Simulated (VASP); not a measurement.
# Ni (Fm-3m) in VASP: a series of runs

Runs on Ni. Level: LDA. Tasks: electric field gradients.

Program: VASP 6.6.1. These are calculated values, not measurements. Logs are shortened: lines on timing, memory, paths and dates and some standing lists are left out, and cuts for length are marked.

**1. The cell of the first run**

The structure is cubic, space group Fm-3m (No. 225). The conventional cell has a = 3.425 Å, b = 3.425 Å, c = 3.425 Å, α = 90.00°, β = 90.00°, γ = 90.00°. Within 3.2 Å of Ni (site symmetry m-3m) lie 12 Ni at 2.42 Å.

**2. Electric field gradients, LDA, collinear spin, ferromagnetic start**

The input, INCAR:

```
SYSTEM = Ni
ALGO = Normal
EDIFF = 1E-8
ENCUT = 520
ISIF = 2
ISMEAR = 0
ISPIN = 2
LASPH = .True.
LCHARG = .False.
LEFG = .True.
LMAXMIX = 4
LORBIT = 11
LREAL = .False.
LWAVE = .False.
MAGMOM = 0.72
NBANDS = 15
NELM = 150
PREC = Accurate
SIGMA = 0.05
```

The input, KPOINTS:

```
k-points
0
Gamma
  22 22 22
  0 0 0
```

The input, POSCAR:

```
Ni
1.0
    0.0000000000      1.7123229066      1.7123229066
    1.7123229066      0.0000000000      1.7123229066
    1.7123229066      1.7123229066      0.0000000000
Ni
1
Direct
    0.0000000000      0.0000000000      0.0000000000
```

Potentials or basis: VASP PAW LDA potentials, release 64 (Ni).

On the command line:

```sh
> cat potpaw_LDA.64/Ni/POTCAR > POTCAR
> mpirun -np 1 vasp_std > vasp.out
```

OUTCAR:

```text
SYSTEM = Ni
   EDIFF = 1E-8
   ENCUT = 520
   ISIF = 2
   ISMEAR = 0
   ISPIN = 2
   LASPH = .True.
   LORBIT = 11
   LREAL = .False.
   NELM = 150
   PREC = Accurate

 ion  position               nearest neighbor table
   1  0.000  0.000  0.000-

  LATTYP: Found a face centered cubic cell.
 ALAT       =     3.4246458132

  Lattice vectors:

 A1 = (   0.0000000000,   1.7123229066,   1.7123229066)
 A2 = (   1.7123229066,   0.0000000000,   1.7123229066)
 A3 = (   1.7123229066,   1.7123229066,   0.0000000000)

Analysis of symmetry for initial positions (statically):
=====================================================================
 Subroutine PRICEL returns:
 Original cell was already a primitive cell.

 Routine SETGRP: Setting up the symmetry group for a
 face centered cubic supercell.

 Subroutine GETGRP returns: Found 48 space group operations
 (whereof 48 operations were pure point group operations)
 out of a pool of 48 trial point group operations.

The static configuration has the point symmetry O_h .

Analysis of symmetry for dynamics (positions and initial velocities):
=====================================================================
 Subroutine PRICEL returns:
 Original cell was already a primitive cell.

 Routine SETGRP: Setting up the symmetry group for a
 face centered cubic supercell.

 Subroutine GETGRP returns: Found 48 space group operations
 (whereof 48 operations were pure point group operations)
 out of a pool of 48 trial point group operations.

The dynamic configuration has the point symmetry O_h .

Analysis of structural, dynamic, and magnetic symmetry:
=====================================================================
 Subroutine PRICEL returns:
 Original cell was already a primitive cell.

 Routine SETGRP: Setting up the symmetry group for a
 face centered cubic supercell.

 Subroutine GETGRP returns: Found 48 space group operations
 (whereof 48 operations were pure point group operations)
 out of a pool of 48 trial point group operations.

The overall configuration has the point symmetry O_h .

 Subroutine INISYM returns: Found 48 space group operations
 (whereof 48 operations are pure point group operations),
 and found     1 'primitive' translations

----------------------------------------------------------------------------------------

                                     Primitive cell

  volume of cell :      10.0412

  direct lattice vectors                    reciprocal lattice vectors
     0.000000000  1.712322907  1.712322907    -0.292000999  0.292000999  0.292000999
     1.712322907  0.000000000  1.712322907     0.292000999 -0.292000999  0.292000999
     1.712322907  1.712322907  0.000000000     0.292000999  0.292000999 -0.292000999

  length of vectors
     2.421590278  2.421590278  2.421590278     0.505760567  0.505760567  0.505760567

  position of ions in fractional coordinates (direct lattice)
     0.000000000  0.000000000  0.000000000

  ion indices of the primitive-cell ions
   primitive index   ion index
                 1           1

----------------------------------------------------------------------------------------

 KPOINTS: k-points

Automatic generation of k-mesh.
 Grid dimensions read from file:
 generate k-points for:   22   22   22

 Generating k-lattice:

  Cartesian coordinates                     Fractional coordinates (reciprocal lattice)
    -0.013272773  0.013272773  0.013272773     0.045454545  0.000000000  0.000000000
     0.013272773 -0.013272773  0.013272773     0.000000000  0.045454545  0.000000000
     0.013272773  0.013272773 -0.013272773     0.000000000  0.000000000  0.045454545

  Length of vectors
     0.022989117  0.022989117  0.022989117

  Shift w.r.t. Gamma in fractional coordinates (k-lattice)
     0.000000000  0.000000000  0.000000000

 Subroutine IBZKPT returns following result:
 ===========================================

 Found    328 irreducible k-points:

[... 63 lines left out ...]
   IMIX   =      4    mixing-type and parameters
     AMIX     =   0.40;   BMIX     =  1.00
     AMIX_MAG =   1.60;   BMIX_MAG =  1.00
  volume/ion in A,a.u.               =      10.04        67.76
  Fermi-wavevector in a.u.,A,eV,Ry     =   1.634855  3.089427 36.364971  2.672750
  Thomas-Fermi vector in A             =   2.726425
   LORBIT       =     11    0 simple, 1 ext, 2 COOP (PROOUT), +10 PAW based schemes
   GGA     = CA    functional components
   LHFCALC =     F    Hartree Fock is set to
   AEXX    =    0.0000 exact exchange contribution
   IVDW    =     0    specifies the selected vdW correction
   LEPSILON=     F    determine dielectric tensor
   LRPA    =     F    only Hartree local field effects (RPA)
 spin polarized calculation
 Gauss-broadening in eV      SIGMA  =   0.05
  energy-cutoff  :      520.00
  volume of cell :       10.04
 maximum number of plane-waves:       290
 NGX is ok and might be reduce to    18

 number of electron      10.0000000 magnetization       0.7200000

 number of electron       9.9999991 magnetization       0.5738858

 Free energy of the ion-electron system (eV)
  ---------------------------------------------------
  ext. energy  EPLUGINS =         0.00000000
  ---------------------------------------------------
  free energy    TOTEN  =        -6.57896075 eV

  energy without entropy =       -6.57652172  energy(sigma->0) =       -6.57774123

 E-fermi :  10.2283     XC(G=0): -14.0943

 val. band max:       10.2224597290   @ k =  -0.2727   0.3636   0.1364
 cond. band min:      10.2283550075   @ k =  -0.4545   0.4545   0.0000
 fundamental gap:      0.0058952785
 Fermi energy:        10.2283019121

 spin component 1

 k-point     1 :       0.0000    0.0000    0.0000
  band No.  band energies     occupation
      1       0.6668      1.00000
      2       7.6672      1.00000
      3       7.6672      1.00000
      4       7.6672      1.00000
      5       8.9634      1.00000
      6       8.9634      1.00000
      7      34.6703      0.00000
      8      39.0692      0.00000
      9      39.0692      0.00000
     10      39.0692      0.00000
     11      42.3325      0.00000
     12      42.3325      0.00000
     13      42.3325      0.00000
     14      45.2956      0.00000
[... 403 lines left out ...]
      4       9.0743      1.00000
      5       9.7021      1.00000
      6      10.4116      0.00000
      7      16.7979      0.00000
      8      32.7605      0.00000
      9      35.2588      0.00000
     10      35.9415      0.00000
     11      39.6386      0.00000
     12      40.3420      0.00000
     13      46.4335      0.00000
     14      55.7290      0.00000
     15      57.6240      0.00000

 [... further k-points ...]

 spin component 2

 k-point     1 :       0.0000    0.0000    0.0000
  band No.  band energies     occupation
      1       0.7099      1.00000
      2       8.2569      1.00000
      3       8.2569      1.00000
      4       8.2569      1.00000
      5       9.5029      1.00000
      6       9.5029      1.00000
      7      34.6582      0.00000
      8      39.1131      0.00000
      9      39.1131      0.00000
     10      39.1131      0.00000
     11      42.4971      0.00000
     12      42.4971      0.00000
     13      42.4971      0.00000
     14      45.2773      0.00000
[... 403 lines left out ...]
      4       9.3553      1.00000
      5      10.3269      0.00265
      6      10.8153      0.00000
      7      17.1532      0.00000
      8      32.7676      0.00000
      9      35.3639      0.00000
     10      36.0578      0.00000
     11      39.7643      0.00000
     12      40.4545      0.00000
     13      46.6232      0.00000
     14      56.9362      0.00000
     15      57.7434      0.00000

 [... further k-points ...]

------------------------ aborting loop because EDIFF is reached ----------------------------------------

  FORCE on cell =-STRESS in cart. coord.  units (eV):
  Direction    XX          YY          ZZ          XY          YZ          ZX
  --------------------------------------------------------------------------------------
  -------------------------------------------------------------------------------------
  Total       -0.0295098     -0.0295098     -0.0295098      0.0000000      0.0000000      0.0000000
  in kB       -4.7085860     -4.7085860     -4.7085860      0.0000000      0.0000000      0.0000000
  external PRESSURE =      -4.7085860 kB  Pullay stress =       0.0000000 kB

 VOLUME and BASIS-vectors are now :
 -----------------------------------------------------------------------------
  energy-cutoff  :      520.00
  volume of cell :       10.04
      direct lattice vectors                 reciprocal lattice vectors
     0.000000000  1.712322907  1.712322907    -0.292000999  0.292000999  0.292000999
     1.712322907  0.000000000  1.712322907     0.292000999 -0.292000999  0.292000999
     1.712322907  1.712322907  0.000000000     0.292000999  0.292000999 -0.292000999

 POSITION                                       TOTAL-FORCE (eV/Angst)
 -----------------------------------------------------------------------------------
      0.00000      0.00000      0.00000        -0.000000      0.000000     -0.000000
 -----------------------------------------------------------------------------------
    total drift:                                0.000000     -0.000000     -0.000000

  FREE ENERGIE OF THE ION-ELECTRON SYSTEM (eV)
  ---------------------------------------------------
  free  energy   TOTEN  =        -6.5789607541 eV

  energy  without entropy=       -6.5765217157  energy(sigma->0) =       -6.57774123

 Electric field gradients (V/A^2)
---------------------------------------------------------------------
 ion       V_xx      V_yy      V_zz      V_xy      V_xz      V_yz
---------------------------------------------------------------------
   1       0.000     0.000     0.000     0.001     0.001     0.001
---------------------------------------------------------------------

 Electric field gradients after diagonalization (V/A^2)
 (convention: |V_zz| > |V_xx| > |V_yy|)
----------------------------------------------------------------------
 ion       V_xx      V_yy      V_zz     asymmetry (V_yy - V_xx)/ V_zz
----------------------------------------------------------------------
   1      -0.001    -0.001     0.002       0.000
----------------------------------------------------------------------

           NMR quadrupolar parameters

 Cq : quadrupolar parameter    Cq=e*Q*V_zz/h
 eta: asymmetry parameters     (V_yy - V_xx)/ V_zz
 Q  : nuclear electric quadrupole moment in mb (millibarn)
----------------------------------------------------------------------
 ion       Cq(MHz)       eta       Q (mb)
----------------------------------------------------------------------
   1       0.000       0.000       1.000
----------------------------------------------------------------------

 total charge

# of ion       s       p       d       tot
------------------------------------------
    1        0.534   0.571   8.368   9.474

 magnetization (x)

# of ion       s       p       d       tot
------------------------------------------
    1       -0.005  -0.019   0.598   0.574
```

It took 47 s on 1 thread of Intel Xeon 6975P-C (Granite Rapids), shared host; peak memory 0.17 GiB.

What came out:

- Free energy: -6.5790 eV
- Pressure: -0.5 GPa
- Net moment: 0.57 μB per cell
- Site moments: Ni +0.57 μB
- Largest electric field gradient by atom: under 0.05 V/Å² on every atom
- Valence electrons inside the program's atomic spheres: Ni 9.47

Levels at points of the mesh, in eV from the Fermi level:
Spin up:
```csv
k point,band 3,band 4,band 5,band 6,band 7,band 8
"(0.00, 0.00, 0.00)",-2.56,-2.56,-1.26,-1.26,24.44,28.84
"(0.50, 0.00, 0.00)",-2.57,-0.48,-0.48,-0.41,6.31,22.92
"(0.50, 0.50, 0.00)",-0.45,-0.31,-0.31,2.50,10.02,15.53
```
Spin down:
```tsv
k point	band 1	band 2	band 3	band 4	band 5	band 6	band 7	band 8	band 9	band 10
(0.00, 0.00, 0.00)	-9.52	-1.97	-1.97	-1.97	-0.73	-0.73	24.43	28.88	28.88	28.88
(0.50, 0.00, 0.00)	-4.89	-2.04	-2.04	-0.38	0.14	0.14	6.69	22.90	26.09	26.09
(0.50, 0.50, 0.00)	-4.78	-4.09	0.11	0.37	0.37	2.55	10.29	15.60	15.60	21.09
```

**3. Electric field gradients, LDA, collinear spin, ferromagnetic start**

This run uses another cell than the first one, of 10.94 Å³/atom.

The input, INCAR:

```
SYSTEM = Ni
  PREC = Accurate
  ENCUT = 520
  EDIFF = 1E-8
  ISMEAR = 0
  SIGMA = 0.05
  LREAL = .False.
  LASPH = .True.
  NELM = 150
  ALGO = Fast
  ISIF = 2
  LWAVE = .False.
  LCHARG = .False.
  ISPIN = 2
  MAGMOM = 0.72
  LORBIT = 11
  LMAXMIX = 4
  GGA = CA
  LEFG = .True.
  NBANDS = 15
```

The input, KPOINTS:

```
Automatic mesh
0
Gamma
  22 22 22
  0 0 0
```

The input, POSCAR:

```
Ni
1.0
    0.0000000000      1.7619350000      1.7619350000
    1.7619350000      0.0000000000      1.7619350000
    1.7619350000      1.7619350000      0.0000000000
Ni
1
Direct
    0.0000000000      0.0000000000      0.0000000000
```

Potentials or basis: VASP PAW LDA potentials, release 64 (Ni).

On the command line:

```sh
> cat potpaw_LDA.64/Ni/POTCAR > POTCAR
> mpirun -np 1 vasp_std > vasp.out
```

OUTCAR:

```text
SYSTEM = Ni
   PREC = Accurate
   ENCUT = 520
   EDIFF = 1E-8
   ISMEAR = 0
   LREAL = .False.
   LASPH = .True.
   NELM = 150
   ISIF = 2
   ISPIN = 2
   LORBIT = 11
   GGA = CA

 ion  position               nearest neighbor table
   1  0.000  0.000  0.000-

  LATTYP: Found a face centered cubic cell.
 ALAT       =     3.5238700000

  Lattice vectors:

 A1 = (   0.0000000000,   1.7619350000,   1.7619350000)
 A2 = (   1.7619350000,   0.0000000000,   1.7619350000)
[... 1097 lines left out ...]
  energy  without entropy=       -6.5219999822  energy(sigma->0) =       -6.52308780

 Electric field gradients (V/A^2)
---------------------------------------------------------------------
 ion       V_xx      V_yy      V_zz      V_xy      V_xz      V_yz
---------------------------------------------------------------------
   1      -0.000    -0.000     0.000    -0.002    -0.002    -0.002
---------------------------------------------------------------------

 Electric field gradients after diagonalization (V/A^2)
 (convention: |V_zz| > |V_xx| > |V_yy|)
----------------------------------------------------------------------
 ion       V_xx      V_yy      V_zz     asymmetry (V_yy - V_xx)/ V_zz
----------------------------------------------------------------------
   1       0.002     0.002    -0.003       0.000
----------------------------------------------------------------------

           NMR quadrupolar parameters

 Cq : quadrupolar parameter    Cq=e*Q*V_zz/h
 eta: asymmetry parameters     (V_yy - V_xx)/ V_zz
 Q  : nuclear electric quadrupole moment in mb (millibarn)
----------------------------------------------------------------------
 ion       Cq(MHz)       eta       Q (mb)
----------------------------------------------------------------------
   1      -0.000       0.000       1.000
----------------------------------------------------------------------

 total charge

# of ion       s       p       d       tot
------------------------------------------
    1        0.498   0.491   8.321   9.310

 magnetization (x)

# of ion       s       p       d       tot
------------------------------------------
    1       -0.004  -0.018   0.658   0.635
```

Wall time 60 s (1 thread of Intel Xeon 6975P-C (Granite Rapids), shared host); peak memory 0.18 GiB.

What came out:

* Free energy: -6.5242 eV
* Pressure: -17.6 GPa
* Net moment: 0.63 μB per cell
* Site moments: Ni +0.64 μB
* Largest electric field gradient by atom: under 0.05 V/Å² on every atom
* Valence electrons inside the program's atomic spheres: Ni 9.31

Caveat: the cell stands under tension.
